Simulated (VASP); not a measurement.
# HfO2 (Fm-3m) in VASP: single point with PBE

Aim: the single point of HfO2 with PBE.

Program: VASP 6.6.1. These are calculated values, not measurements. Logs are shortened: lines on timing, memory, paths and dates and some standing lists are left out, and cuts for length are marked.

## (1) The cell of the first run

It takes space group Fm-3m (No. 225, cubic). The conventional cell has a = 5.095 Å, b = 5.095 Å, c = 5.095 Å, α = 90.00°, β = 90.00°, γ = 90.00°. Hf (site symmetry m-3m) has 8 O at 2.21 Å within 2.9 Å. O (site symmetry -43m) has 4 Hf at 2.21 Å and 6 O at 2.55 Å within 2.9 Å.

## (2) Single point, PBE

INCAR

```
SYSTEM = HfO2
ALGO     = Normal         ! electronic algorithm
EDIFF    = 1E-6           ! SCF threshold, eV
ENCUT    = 600            ! plane-wave cutoff, eV
GGA      = PE             ! functional
GGA_COMPAT= .False.      
ISIF     = 2              ! what is computed and relaxed
ISMEAR   = 0              ! smearing method
LASPH    = .True.         ! aspherical terms in the spheres
LCHARG   = .False.        ! write CHGCAR
LREAL    = .False.        ! projectors in reciprocal space
LWAVE    = .False.        ! write WAVECAR
NBANDS   = 18             ! bands
NELM     = 120            ! most SCF steps
PREC     = Accurate       ! precision mode
SIGMA    = 0.1            ! smearing width, eV
```

KPOINTS

```
k-points
0
Gamma
  8 8 8
  0 0 0
```

POSCAR

```
HfO2
1.0
    0.0000000000      2.5476040193      2.5476040193
    2.5476040193      0.0000000000      2.5476040193
    2.5476040193      2.5476040193      0.0000000000
Hf O
1 2
Direct
    0.0000000000      0.0000000000      0.0000000000
    0.2500000000      0.2500000000      0.2500000000
    0.7500000000      0.7500000000      0.7500000000
```

Potentials or basis: VASP PAW PBE potentials, release 64 (Hf_pv, O).

Command:

```
$ cat potpaw_PBE.64/Hf_pv/POTCAR potpaw_PBE.64/O/POTCAR > POTCAR
$ mpirun -np 1 vasp_std > vasp.out
```

OUTCAR:

```text
SYSTEM = HfO2
   EDIFF = 1E-6
   ENCUT = 600
   GGA = PE
   ISIF = 2
   ISMEAR = 0
   LASPH = .True.
   LREAL = .False.
   NELM = 120
   PREC = Accurate

 ion  position               nearest neighbor table
   1  0.000  0.000  0.000-   3 2.21   3 2.21   3 2.21   2 2.21   3 2.21   2 2.21   2 2.21   2 2.21

   2  0.250  0.250  0.250-   1 2.21   1 2.21   1 2.21   1 2.21
   3  0.750  0.750  0.750-   1 2.21   1 2.21   1 2.21   1 2.21

  LATTYP: Found a face centered cubic cell.
 ALAT       =     5.0952080386

  Lattice vectors:

 A1 = (   0.0000000000,   2.5476040193,   2.5476040193)
 A2 = (   2.5476040193,   0.0000000000,   2.5476040193)
 A3 = (   2.5476040193,   2.5476040193,   0.0000000000)

Analysis of symmetry for initial positions (statically):
=====================================================================
 Subroutine PRICEL returns:
 Original cell was already a primitive cell.

 Routine SETGRP: Setting up the symmetry group for a
 face centered cubic supercell.

 Subroutine GETGRP returns: Found 48 space group operations
 (whereof 48 operations were pure point group operations)
 out of a pool of 48 trial point group operations.

The static configuration has the point symmetry O_h .

Analysis of symmetry for dynamics (positions and initial velocities):
=====================================================================
 Subroutine PRICEL returns:
 Original cell was already a primitive cell.

 Routine SETGRP: Setting up the symmetry group for a
 face centered cubic supercell.

 Subroutine GETGRP returns: Found 48 space group operations
 (whereof 48 operations were pure point group operations)
 out of a pool of 48 trial point group operations.

The dynamic configuration has the point symmetry O_h .

 Subroutine INISYM returns: Found 48 space group operations
 (whereof 48 operations are pure point group operations),
 and found     1 'primitive' translations

----------------------------------------------------------------------------------------

                                     Primitive cell

  volume of cell :      33.0694

  direct lattice vectors                    reciprocal lattice vectors
     0.000000000  2.547604019  2.547604019    -0.196262840  0.196262840  0.196262840
     2.547604019  0.000000000  2.547604019     0.196262840 -0.196262840  0.196262840
     2.547604019  2.547604019  0.000000000     0.196262840  0.196262840 -0.196262840

  length of vectors
     3.602856156  3.602856156  3.602856156     0.339937211  0.339937211  0.339937211

  position of ions in fractional coordinates (direct lattice)
     0.000000000  0.000000000  0.000000000
     0.250000000  0.250000000  0.250000000
     0.750000000  0.750000000  0.750000000

  ion indices of the primitive-cell ions
   primitive index   ion index
                 1           1
                 2           2
                 3           3

----------------------------------------------------------------------------------------

 KPOINTS: k-points

Automatic generation of k-mesh.
 Grid dimensions read from file:
 generate k-points for:    8    8    8

 Generating k-lattice:

  Cartesian coordinates                     Fractional coordinates (reciprocal lattice)
    -0.024532855  0.024532855  0.024532855     0.125000000  0.000000000  0.000000000
     0.024532855 -0.024532855  0.024532855     0.000000000  0.125000000  0.000000000
     0.024532855  0.024532855 -0.024532855     0.000000000  0.000000000  0.125000000

  Length of vectors
     0.042492151  0.042492151  0.042492151

  Shift w.r.t. Gamma in fractional coordinates (k-lattice)
     0.000000000  0.000000000  0.000000000

 Subroutine IBZKPT returns following result:
 ===========================================

 Found     29 irreducible k-points:

 Following reciprocal coordinates:
            Coordinates               Weight
  0.000000  0.000000  0.000000      1.000000
  0.125000  0.000000  0.000000      8.000000
  0.250000  0.000000  0.000000      8.000000
  0.375000  0.000000  0.000000      8.000000
  0.500000  0.000000  0.000000      4.000000
  0.125000  0.125000  0.000000      6.000000
[... 16 lines left out ...]
  0.500000  0.250000  0.125000     48.000000
 -0.375000  0.250000  0.125000     24.000000
 [... further k-points ...]
   k-points           NKPTS =     29   k-points in BZ     NKDIM =     29   number of bands    NBANDS=     18
   number of dos      NEDOS =    301   number of ions     NIONS =      3
   total plane-waves  NPLWV =  27000
   dimension x,y,z NGX =    30 NGY =   30 NGZ =   30
   dimension x,y,z NGXF=    60 NGYF=   60 NGZF=   60
   ions per type =               1   2
   NGX,Y,Z   is equivalent  to a cutoff of  13.84, 13.84, 13.84 a.u.
   NGXF,Y,Z  is equivalent  to a cutoff of  27.69, 27.69, 27.69 a.u.
 SYSTEM =  HfO2
   PREC   = accura    normal or accurate (medium, high low for compatibility)
   ISTART =      0    job   : 0-new  1-cont  2-samecut
   ICHARG =      2    charge: 1-file 2-atom 10-const
   ISPIN  =      1    spin polarized calculation?
   LNONCOLLINEAR =      F non collinear calculations
   LSORBIT =      F    spin-orbit coupling
   LASPH  =      T    aspherical Exc in radial PAW
   ENCUT  =  600.0 eV  44.10 Ry    6.64 a.u.   7.20  7.20  7.20*2*pi/ulx,y,z
   NELM   =    120;   NELMIN=  2; NELMDL= -5     # of ELM steps
   EDIFF  = 0.1E-05   stopping-criterion for ELM
   LREAL  =      F    real-space projection
   EDIFFG = 0.1E-04   stopping-criterion for IOM
   NSW    =      0    number of steps for IOM
   IBRION =     -1    ionic relax: 0-MD 1-quasi-New 2-CG
   NFREE  =      0    steps in history (QN), initial steepest desc. (CG)
   ISIF   =      2    stress and relaxation
   ISYM   =      2    0-nonsym 1-usesym 2-fastsym
   POTIM  = 0.5000    time-step for ionic-motion
   TEBEG  =    0.0;   TEEND  =   0.0 temperature during run
   PSTRESS=    0.0 pullay stress
   NELECT =      22.0000    total number of electrons
   NUPDOWN=      -1.0000    fix difference up-down
   EMIN   =  10.00;   EMAX   =-10.00  energy-range for DOS
   EFERMI =   0.00;   METHOD = LEGACY
   ISMEAR =     0;   SIGMA  =   0.10  broadening in eV -4-tet -1-fermi 0-gaus
   EFERMI_NEDOS =   21; number of points for ismear=-14 and -15
   IALGO  =     38    algorithm
   IMIX   =      4    mixing-type and parameters
     AMIX     =   0.40;   BMIX     =  1.00
     AMIX_MAG =   1.60;   BMIX_MAG =  1.00
  volume/ion in A,a.u.               =      11.02        74.39
  Fermi-wavevector in a.u.,A,eV,Ry     =   1.429137  2.700677 27.788974  2.042432
  Thomas-Fermi vector in A             =   2.549123
   LORBIT       =      0    0 simple, 1 ext, 2 COOP (PROOUT), +10 PAW based schemes
   GGA     = PE    functional components
   LHFCALC =     F    Hartree Fock is set to
   AEXX    =    0.0000 exact exchange contribution
   IVDW    =     0    specifies the selected vdW correction
   LEPSILON=     F    determine dielectric tensor
   LRPA    =     F    only Hartree local field effects (RPA)
 non-spin polarized calculation
 Gauss-broadening in eV      SIGMA  =   0.10
  energy-cutoff  :      600.00
  volume of cell :       33.07
 maximum number of plane-waves:      1124
 NGX is ok and might be reduce to    30
   NGX = 15   NGY = 15   NGZ = 15

 number of electron      21.9999994 magnetization

 Free energy of the ion-electron system (eV)
  ---------------------------------------------------
  ext. energy  EPLUGINS =         0.00000000
  ---------------------------------------------------
  free energy    TOTEN  =       -30.24963596 eV

  energy without entropy =      -30.24963596  energy(sigma->0) =      -30.24963596

 E-fermi :   4.5617     XC(G=0): -11.7589

 val. band max:        4.1503321955   @ k =   0.5000   0.5000   0.0000
 cond. band min:       7.9129381414   @ k =   0.5000   0.5000   0.0000
 fundamental gap:      3.7626059459
 Fermi energy:         4.5616717875

 k-point     1 :       0.0000    0.0000    0.0000
  band No.  band energies     occupation
      1     -25.6048      2.00000
      2     -25.6048      2.00000
      3     -25.6048      2.00000
      4     -14.4884      2.00000
      5     -11.5307      2.00000
      6      -1.1010      2.00000
[... 10 lines left out ...]
     17      14.3856      0.00000
     18      17.5546      0.00000

 k-point     2 :       0.1250    0.0000    0.0000
  band No.  band energies     occupation
      1     -25.6674      2.00000
      2     -25.6116      2.00000
      3     -25.6116      2.00000
      4     -14.2881      2.00000
      5     -11.6940      2.00000
      6      -0.9533      2.00000
[... 10 lines left out ...]
     17      14.1297      0.00000
     18      17.5187      0.00000

 k-point     3 :       0.2500    0.0000    0.0000
  band No.  band energies     occupation
      1     -25.8130      2.00000
      2     -25.6282      2.00000
      3     -25.6282      2.00000
      4     -13.8111      2.00000
      5     -12.0275      2.00000
      6      -0.5874      2.00000
[... 10 lines left out ...]
     17      13.6670      0.00000
     18      16.6651      0.00000

 k-point     4 :       0.3750    0.0000    0.0000
  band No.  band energies     occupation
      1     -25.9517      2.00000
      2     -25.6446      2.00000
      3     -25.6446      2.00000
      4     -13.3937      2.00000
      5     -12.2303      2.00000
      6      -0.2214      2.00000
[... 375 lines left out ...]
      4     -13.4042      2.00000
      5     -12.2748      2.00000
      6      -0.5949      2.00000
[... 10 lines left out ...]
     17      13.8626      0.00000
     18      17.1976      0.00000

 k-point    23 :       0.5000    0.2500    0.1250
  band No.  band energies     occupation
      1     -25.9254      2.00000
      2     -25.7461      2.00000
      3     -25.6679      2.00000
      4     -13.0268      2.00000
      5     -12.4321      2.00000
      6      -0.5988      2.00000
[... 10 lines left out ...]
     17      14.8021      0.00000
     18      17.0269      0.00000

 k-point    24 :      -0.3750    0.2500    0.1250
  band No.  band energies     occupation
      1     -25.9521      2.00000
      2     -25.7666      2.00000
      3     -25.6771      2.00000
      4     -12.9375      2.00000
      5     -12.4144      2.00000
      6      -0.6027      2.00000
[... 10 lines left out ...]
     17      15.0465      0.00000
     18      17.0008      0.00000

 [... further k-points ...]

------------------------ aborting loop because EDIFF is reached ----------------------------------------

  FORCE on cell =-STRESS in cart. coord.  units (eV):
  Direction    XX          YY          ZZ          XY          YZ          ZX
  --------------------------------------------------------------------------------------
  -------------------------------------------------------------------------------------
  Total       -0.7289348     -0.7289348     -0.7289348      0.0000000      0.0000000      0.0000000
  in kB      -35.3161614    -35.3161614    -35.3161614      0.0000000      0.0000000      0.0000000
  external PRESSURE =     -35.3161614 kB  Pullay stress =       0.0000000 kB

 VOLUME and BASIS-vectors are now :
 -----------------------------------------------------------------------------
  energy-cutoff  :      600.00
  volume of cell :       33.07
      direct lattice vectors                 reciprocal lattice vectors
     0.000000000  2.547604019  2.547604019    -0.196262840  0.196262840  0.196262840
     2.547604019  0.000000000  2.547604019     0.196262840 -0.196262840  0.196262840
     2.547604019  2.547604019  0.000000000     0.196262840  0.196262840 -0.196262840

 POSITION                                       TOTAL-FORCE (eV/Angst)
 -----------------------------------------------------------------------------------
      0.00000      0.00000      0.00000         0.000000      0.000000      0.000000
      1.27380      1.27380      1.27380         0.000000      0.000000     -0.000000
      3.82141      3.82141      3.82141        -0.000000     -0.000000     -0.000000
 -----------------------------------------------------------------------------------
    total drift:                                0.000000     -0.000000      0.000000

  FREE ENERGIE OF THE ION-ELECTRON SYSTEM (eV)
  ---------------------------------------------------
  free  energy   TOTEN  =       -30.2496359595 eV

  energy  without entropy=      -30.2496359595  energy(sigma->0) =      -30.24963596
```

It took 28 s on 1 thread of AMD EPYC 9R14 (Zen 4), shared host; peak memory 0.15 GiB.

Results:

* Free energy: -30.2496 eV
* Pressure: -3.5 GPa
* Band gap on the k mesh: 3.76 eV

Caveat: the cell stands under tension; spin-orbit coupling is left out, which moves the levels of the heavy elements.
